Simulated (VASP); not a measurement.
# MoS (P6_3/mmc) in VASP: notebook

MoS is run at these levels: PBE+U; tasks: single point.

All numbers are computed with VASP 6.6.1; they aren't measurements. Logs are shortened: lines on timing, memory, paths and dates and some standing lists are left out, and cuts for length are marked.

## (1) The cell of the first run

It takes space group P6_3/mmc (No. 194, hexagonal). Conventional cell: a = 3.816 Å, b = 3.816 Å, c = 6.645 Å, α = 90.00°, β = 90.00°, γ = 120.00°. Mo (site symmetry -3m) has 6 S at 2.76 Å and 2 Mo at 3.32 Å within 3.6 Å. Within 3.6 Å of S (site symmetry -6m2) lie 6 Mo at 2.76 Å.

## (2) Single point, PBE+U, collinear spin

The input, INCAR:

```
PREC = Accurate
ENCUT = 520
EDIFF = 1E-6
ISMEAR = 0
SIGMA = 0.1
LREAL = F
LASPH = T
NELM = 150
ALGO = Normal
ISIF = 2
LWAVE = F
LCHARG = F
ISPIN = 2
MAGMOM = 2 2 0 0
LORBIT = 11
LMAXMIX = 4
LDAU = T
LDAUTYPE = 2
LDAUL = 2 -1
LDAUU = 4.38 0
LDAUJ = 0 0
LDAUPRINT = 1
GGA = PE
NBANDS = 32
```

The input, KPOINTS:

```
regular mesh
0
Gamma
  12 12 6
```

The input, POSCAR:

```
MoS
1.0
    3.8164719870     -0.0000000001      0.0000000000
   -1.9082359934      3.3051616936      0.0000000000
    0.0000000000      0.0000000000      6.6447851839
Mo S
2 2
Direct
    0.0000000000      0.0000000000      0.0000000000
    0.0000000000      0.0000000000      0.5000000000
    0.3333333333      0.6666666667      0.2500000000
    0.6666666667      0.3333333333      0.7500000000
```

Potentials or basis: VASP PAW PBE potentials, release 64 (Mo_sv, S).

Command:

```bash
$ cat potpaw_PBE.64/Mo_sv/POTCAR potpaw_PBE.64/S/POTCAR > POTCAR
$ mpirun -np 1 vasp_std > vasp.out
```

OUTCAR:

```text
PREC = Accurate
   ENCUT = 520
   EDIFF = 1E-6
   ISMEAR = 0
   LREAL = F
   LASPH = T
   NELM = 150
   ISIF = 2
   ISPIN = 2
   LORBIT = 11
   GGA = PE

 ion  position               nearest neighbor table
   1  0.000  0.000  0.000-   3 2.76   4 2.76   3 2.76   4 2.76   4 2.76   3 2.76   2 3.32   2 3.32

   2  0.000  0.000  0.500-   3 2.76   4 2.76   3 2.76   4 2.76   4 2.76   3 2.76   1 3.32   1 3.32

   3  0.333  0.667  0.250-   1 2.76   2 2.76   1 2.76   2 2.76   1 2.76   2 2.76
   4  0.667  0.333  0.750-   1 2.76   2 2.76   1 2.76   2 2.76   1 2.76   2 2.76

  LATTYP: Found a hexagonal cell.
 ALAT       =     3.8164719870
 C/A-ratio  =     1.7410805599

  Lattice vectors:

 A1 = (   3.8164719870,  -0.0000000001,   0.0000000000)
 A2 = (  -1.9082359934,   3.3051616936,   0.0000000000)
 A3 = (   0.0000000000,   0.0000000000,   6.6447851839)

Analysis of symmetry for initial positions (statically):
=====================================================================
 Subroutine PRICEL returns:
 Original cell was already a primitive cell.

 Routine SETGRP: Setting up the symmetry group for a
 hexagonal supercell.

 Subroutine GETGRP returns: Found 24 space group operations
 (whereof 12 operations were pure point group operations)
 out of a pool of 24 trial point group operations.

The static configuration has the point symmetry D_3d.
 The point group associated with its full space group is D_6h.

Analysis of symmetry for dynamics (positions and initial velocities):
=====================================================================
 Subroutine PRICEL returns:
 Original cell was already a primitive cell.

 Routine SETGRP: Setting up the symmetry group for a
 hexagonal supercell.

 Subroutine GETGRP returns: Found 24 space group operations
 (whereof 12 operations were pure point group operations)
 out of a pool of 24 trial point group operations.

The dynamic configuration has the point symmetry D_3d.
 The point group associated with its full space group is D_6h.

Analysis of structural, dynamic, and magnetic symmetry:
=====================================================================
 Subroutine PRICEL returns:
 Original cell was already a primitive cell.

 Routine SETGRP: Setting up the symmetry group for a
 hexagonal supercell.

 Subroutine GETGRP returns: Found 24 space group operations
 (whereof 12 operations were pure point group operations)
 out of a pool of 24 trial point group operations.

The overall configuration has the point symmetry D_3d.
 The point group associated with its full space group is D_6h.

 Subroutine INISYM returns: Found 24 space group operations
 (whereof 12 operations are pure point group operations),
 and found     1 'primitive' translations

----------------------------------------------------------------------------------------

                                     Primitive cell

  volume of cell :      83.8177

[... 143 lines left out ...]
  0.1085  0.0000 -0.0000  0.6628  0.0000
  0.0000  0.1085 -0.0000  0.0000  0.7745

spin component  2

  0.0357  0.0000 -0.0000 -0.0296  0.0000
  0.0000  0.0610  0.0000  0.0000 -0.0296
 -0.0000  0.0000  0.0247  0.0000 -0.0000
 -0.0296  0.0000  0.0000  0.0610 -0.0000
  0.0000 -0.0296 -0.0000 -0.0000  0.0357

 occupancies and eigenvectors

  o =  0.0162  v =  0.0000  0.0000  0.0000  0.0000  0.0000 -0.2132  0.5325  0.0000 -0.1407  0.8070      0.0000  0.0000  0.0000  0.0000  0.0000  0.0000  0.0000  0.0000  0.0000  0.0000
  o =  0.0162  v =  0.0000  0.0000  0.0000  0.0000  0.0000 -0.8070 -0.1407 -0.0000 -0.5325 -0.2132      0.0000  0.0000  0.0000  0.0000  0.0000  0.0000  0.0000  0.0000  0.0000  0.0000
  o =  0.0247  v =  0.0000  0.0000  0.0000  0.0000  0.0000  0.0000  0.0000 -1.0000  0.0000  0.0000      0.0000  0.0000  0.0000  0.0000  0.0000  0.0000  0.0000  0.0000  0.0000  0.0000
  o =  0.0805  v =  0.0000  0.0000  0.0000  0.0000  0.0000  0.1402  0.8072  0.0000 -0.2125 -0.5326      0.0000  0.0000  0.0000  0.0000  0.0000  0.0000  0.0000  0.0000  0.0000  0.0000
  o =  0.0805  v =  0.0000  0.0000  0.0000  0.0000  0.0000 -0.5326  0.2125  0.0000  0.8072 -0.1402      0.0000  0.0000  0.0000  0.0000  0.0000  0.0000  0.0000  0.0000  0.0000  0.0000
  o =  0.5967  v = -0.1326 -0.8256  0.0000  0.2174  0.5035  0.0000  0.0000  0.0000  0.0000  0.0000      0.0000  0.0000  0.0000  0.0000  0.0000  0.0000  0.0000  0.0000  0.0000  0.0000
  o =  0.5967  v = -0.5035  0.2174 -0.0000  0.8256 -0.1326  0.0000  0.0000  0.0000  0.0000  0.0000      0.0000  0.0000  0.0000  0.0000  0.0000  0.0000  0.0000  0.0000  0.0000  0.0000
  o =  0.8407  v =  0.2174 -0.5035 -0.0000  0.1326 -0.8256  0.0000  0.0000  0.0000  0.0000  0.0000      0.0000  0.0000  0.0000  0.0000  0.0000  0.0000  0.0000  0.0000  0.0000  0.0000
  o =  0.8407  v =  0.8256  0.1326  0.0000  0.5035  0.2174  0.0000  0.0000  0.0000  0.0000  0.0000      0.0000  0.0000  0.0000  0.0000  0.0000  0.0000  0.0000  0.0000  0.0000  0.0000
  o =  0.8517  v = -0.0000 -0.0000  1.0000 -0.0000 -0.0000  0.0000  0.0000  0.0000  0.0000  0.0000      0.0000  0.0000  0.0000  0.0000  0.0000  0.0000  0.0000  0.0000  0.0000  0.0000

atom =   2  type =  1  l = 2

 onsite density matrix

spin component  1

  0.7745  0.0000 -0.0000 -0.1085  0.0000
  0.0000  0.6628  0.0000  0.0000 -0.1085
 -0.0000  0.0000  0.8517  0.0000 -0.0000
 -0.1085  0.0000  0.0000  0.6628 -0.0000
  0.0000 -0.1085 -0.0000 -0.0000  0.7745

spin component  2

  0.0357 -0.0000 -0.0000  0.0296  0.0000
 -0.0000  0.0610 -0.0000  0.0000  0.0296
 -0.0000 -0.0000  0.0247 -0.0000 -0.0000
  0.0296  0.0000 -0.0000  0.0610  0.0000
  0.0000  0.0296 -0.0000  0.0000  0.0357

 occupancies and eigenvectors

  o =  0.0162  v =  0.0000  0.0000  0.0000  0.0000  0.0000 -0.2137 -0.5324  0.0000  0.1410  0.8068      0.0000  0.0000  0.0000  0.0000  0.0000  0.0000  0.0000  0.0000  0.0000  0.0000
  o =  0.0162  v =  0.0000  0.0000  0.0000  0.0000  0.0000 -0.8068  0.1410 -0.0000  0.5324 -0.2137      0.0000  0.0000  0.0000  0.0000  0.0000  0.0000  0.0000  0.0000  0.0000  0.0000
  o =  0.0247  v =  0.0000  0.0000  0.0000  0.0000  0.0000  0.0000 -0.0000 -1.0000 -0.0000  0.0000      0.0000  0.0000  0.0000  0.0000  0.0000  0.0000  0.0000  0.0000  0.0000  0.0000
  o =  0.0805  v =  0.0000  0.0000  0.0000  0.0000  0.0000  0.1403 -0.8071  0.0000  0.2126 -0.5326      0.0000  0.0000  0.0000  0.0000  0.0000  0.0000  0.0000  0.0000  0.0000  0.0000
  o =  0.0805  v =  0.0000  0.0000  0.0000  0.0000  0.0000 -0.5326 -0.2126  0.0000 -0.8071 -0.1403      0.0000  0.0000  0.0000  0.0000  0.0000  0.0000  0.0000  0.0000  0.0000  0.0000
  o =  0.5967  v = -0.1326  0.8256  0.0000 -0.2174  0.5035  0.0000  0.0000  0.0000  0.0000  0.0000      0.0000  0.0000  0.0000  0.0000  0.0000  0.0000  0.0000  0.0000  0.0000  0.0000
  o =  0.5967  v = -0.5035 -0.2174 -0.0000 -0.8256 -0.1326  0.0000  0.0000  0.0000  0.0000  0.0000      0.0000  0.0000  0.0000  0.0000  0.0000  0.0000  0.0000  0.0000  0.0000  0.0000
  o =  0.8407  v =  0.2174  0.5035 -0.0000 -0.1326 -0.8256  0.0000  0.0000  0.0000  0.0000  0.0000      0.0000  0.0000  0.0000  0.0000  0.0000  0.0000  0.0000  0.0000  0.0000  0.0000
  o =  0.8407  v =  0.8256 -0.1326  0.0000 -0.5035  0.2174  0.0000  0.0000  0.0000  0.0000  0.0000      0.0000  0.0000  0.0000  0.0000  0.0000  0.0000  0.0000  0.0000  0.0000  0.0000
  o =  0.8517  v = -0.0000  0.0000  1.0000  0.0000 -0.0000  0.0000  0.0000  0.0000  0.0000  0.0000      0.0000  0.0000  0.0000  0.0000  0.0000  0.0000  0.0000  0.0000  0.0000  0.0000

 number of electron      40.0000011 magnetization       7.9163009

 Free energy of the ion-electron system (eV)
  ---------------------------------------------------
  ext. energy  EPLUGINS =         0.00000000
  ---------------------------------------------------
  free energy    TOTEN  =       -22.08159968 eV

  energy without entropy =      -22.07491704  energy(sigma->0) =      -22.07825836

 E-fermi :   7.7298     XC(G=0): -10.4300

 val. band max:        7.7251834997   @ k =   0.0000   0.0000   0.0000
 cond. band min:       7.7323130411   @ k =   0.4167   0.0000   0.5000
 fundamental gap:      0.0071295414
 Fermi energy:         7.7297662882

 spin component 1

 k-point     1 :       0.0000    0.0000    0.0000
  band No.  band energies     occupation
      1     -54.5435      1.00000
      2     -54.5333      1.00000
      3     -28.8690      1.00000
      4     -28.7486      1.00000
      5     -28.7486      1.00000
      6     -28.7342      1.00000
[... 1673 lines left out ...]
     31      15.5797      0.00000
     32      15.6204      0.00000

 [... further k-points ...]

------------------------ aborting loop because EDIFF is reached ----------------------------------------

  FORCE on cell =-STRESS in cart. coord.  units (eV):
  Direction    XX          YY          ZZ          XY          YZ          ZX
  --------------------------------------------------------------------------------------
  -------------------------------------------------------------------------------------
  Total       -0.9539555     -0.9539555     -1.0270059     -0.0000000     -0.0000000      0.0000000
  in kB      -18.2348815    -18.2348815    -19.6312429     -0.0000000     -0.0000000      0.0000000
  external PRESSURE =     -18.7003353 kB  Pullay stress =       0.0000000 kB

 VOLUME and BASIS-vectors are now :
 -----------------------------------------------------------------------------
  energy-cutoff  :      520.00
  volume of cell :       83.82
      direct lattice vectors                 reciprocal lattice vectors
     3.816471987 -0.000000000  0.000000000     0.262022099  0.151278529  0.000000000
    -1.908235993  3.305161694  0.000000000     0.000000000  0.302557059  0.000000000
     0.000000000  0.000000000  6.644785184     0.000000000  0.000000000  0.150493955

 POSITION                                       TOTAL-FORCE (eV/Angst)
 -----------------------------------------------------------------------------------
      0.00000      0.00000      0.00000        -0.000000      0.000000      0.000000
      0.00000      0.00000      3.32239        -0.000000      0.000000      0.000000
     -0.00000      2.20344      1.66120         0.000000      0.000000     -0.000000
      1.90824      1.10172      4.98359        -0.000000     -0.000000      0.000000
 -----------------------------------------------------------------------------------
    total drift:                               -0.000000     -0.000000      0.000000

  FREE ENERGIE OF THE ION-ELECTRON SYSTEM (eV)
  ---------------------------------------------------
  free  energy   TOTEN  =       -22.0815996819 eV

  energy  without entropy=      -22.0749170423  energy(sigma->0) =      -22.07825836

 total charge

# of ion       s       p       d       tot
------------------------------------------
    1        2.180   6.057   3.908  12.145
    2        2.180   6.057   3.908  12.145
    3        1.339   2.353   0.000   3.692
    4        1.339   2.353   0.000   3.692
--------------------------------------------------
tot          7.037  16.821   7.816  31.674

 magnetization (x)

# of ion       s       p       d       tot
------------------------------------------
    1        0.051   0.031   3.482   3.564
    2        0.051   0.031   3.482   3.564
    3        0.022  -0.128   0.000  -0.107
    4        0.022  -0.128   0.000  -0.107
--------------------------------------------------
tot          0.146  -0.195   6.963   6.915
```

It took 5.3 min on 1 thread of Intel Xeon (Emerald Rapids), shared host; peak memory 0.41 GiB.

Results:

```yaml
Free_energy: -22.0816 eV
Pressure: -1.9 GPa
Net_moment: 7.92 μB per cell
Site_moments: Mo +3.56; S -0.11 μB
Valence_electrons_inside_the_program's_atomic_spheres: Mo 12.14; S 3.69
```

Eigenvalues of the final occupation matrices:
```
    site  spin  trace               eigenvalues
site 1 d     1   3.73  0.60 0.60 0.84 0.84 0.85
site 1 d     2   0.22  0.02 0.02 0.02 0.08 0.08
site 2 d     1   3.73  0.60 0.60 0.84 0.84 0.85
site 2 d     2   0.22  0.02 0.02 0.02 0.08 0.08
```

## (3) Single point, PBE+U, collinear spin

The input, INCAR:

```
  PREC = Accurate
  ENCUT = 520
  EDIFF = 1E-6
  ISMEAR = 0
  SIGMA = 0.1
  LREAL = F
  LASPH = T
  NELM = 150
  ALGO = Normal
  ISIF = 2
  LWAVE = F
  LCHARG = T
  ISPIN = 2
  MAGMOM = 2 2 -2 -2 0 0 0 0
  LORBIT = 11
  LMAXMIX = 4
  LDAU = T
  LDAUTYPE = 2
  LDAUL = 2 -1
  LDAUU = 4.38 0
  LDAUJ = 0 0
  LDAUPRINT = 1
  GGA = PE
  LVHAR = T
  NBANDS = 54
  KPAR = 4
```

The input, KPOINTS:

```
regular mesh
0
Gamma
  12 12 3
```

The input, POSCAR:

```
MoS
1.0
    3.8164719870     -0.0000000001      0.0000000000
   -1.9082359934      3.3051616936      0.0000000000
    0.0000000000      0.0000000000     13.2895703677
Mo S
4 4
Direct
    0.0000000000      1.0000000000      0.0000000000
    0.0000000000      1.0000000000      0.2500000000
    0.0000000000      1.0000000000      0.5000000000
    0.0000000000      1.0000000000      0.7500000000
    0.3333333333      0.6666666667      0.1250000000
    0.6666666667      0.3333333333      0.3750000000
    0.3333333333      0.6666666667      0.6250000000
    0.6666666667      0.3333333333      0.8750000000
```

Potentials or basis: VASP PAW PBE potentials, release 64 (Mo_sv, S).

Command:

```bash
$ cat potpaw_PBE.64/Mo_sv/POTCAR potpaw_PBE.64/S/POTCAR > POTCAR
$ mpirun -np 4 vasp_std > vasp.out
```

Run time: 6.9 min. Hardware: 4 MPI ranks of Oxide Virtual Turin-like, shared host; peak memory 0.6 GiB.

Results (log left out):

- Free energy: -44.1038 eV
- Pressure: -4.4 GPa
- Largest force: 0.513 eV/Å
- Band gap on the k mesh: zero (filled and empty bands overlap)
- Net moment: 0.00 μB per cell
- Site moments: Mo +3.44, -3.44 (each value once); S -0.14, +0.00, +0.14 (each value once) μB
- Valence electrons inside the program's atomic spheres: Mo 12.12; S 3.68, 3.69 (each value once)

Forces in eV/Å, atoms in the order of the input:
```
Mo   0.000  0.000 -0.513
Mo   0.000  0.000  0.513
Mo   0.000  0.000 -0.513
Mo   0.000  0.000  0.513
S    0.000  0.000  0.000
S    0.000  0.000  0.000
S    0.000  0.000  0.000
S    0.000  0.000  0.000
```

Stress tensor (GPa, compression positive):
```
-3.77  0.00  0.00
 0.00 -3.77  0.00
 0.00  0.00 -5.75
```

Levels at points of the mesh, in eV from the Fermi level:
Spin up:
```csv
k point,band 36,band 37,band 38,band 39,band 40,band 41,band 42,band 43,band 44,band 45
"(0.00, 0.00, 0.00)",-2.45,-2.45,-2.07,-0.78,-0.78,0.73,0.82,0.82,1.25,1.91
"(0.50, 0.00, 0.00)",-2.16,-1.91,-1.80,-0.61,0.09,0.49,0.62,0.89,1.79,2.43
```
Spin down:
```csv
k point,band 38,band 39,band 40,band 41,band 42,band 43
"(0.00, 0.00, 0.00)",-2.07,-0.78,-0.78,0.73,0.82,0.82
"(0.50, 0.00, 0.00)",-1.80,-0.61,0.09,0.49,0.62,0.89
```

Eigenvalues of the final occupation matrices:
| site | spin | trace | eigenvalues |
| --- | --- | --- | --- |
| site 1 d | 1 | 3.66 | 0.57 0.57 0.83 0.85 0.85 |
| site 1 d | 2 | 0.27 | 0.02 0.02 0.03 0.09 0.09 |
| site 2 d | 1 | 3.66 | 0.57 0.57 0.83 0.85 0.85 |
| site 2 d | 2 | 0.27 | 0.02 0.02 0.03 0.09 0.09 |
| site 3 d | 1 | 0.27 | 0.02 0.02 0.03 0.09 0.09 |
| site 3 d | 2 | 3.66 | 0.57 0.57 0.83 0.85 0.85 |
| site 4 d | 1 | 0.27 | 0.02 0.02 0.03 0.09 0.09 |
| site 4 d | 2 | 3.66 | 0.57 0.57 0.83 0.85 0.85 |

Caveat: the cell stands under tension.

The gap in the log of VASP goes by the Fermi energy; the results here count the filled bands.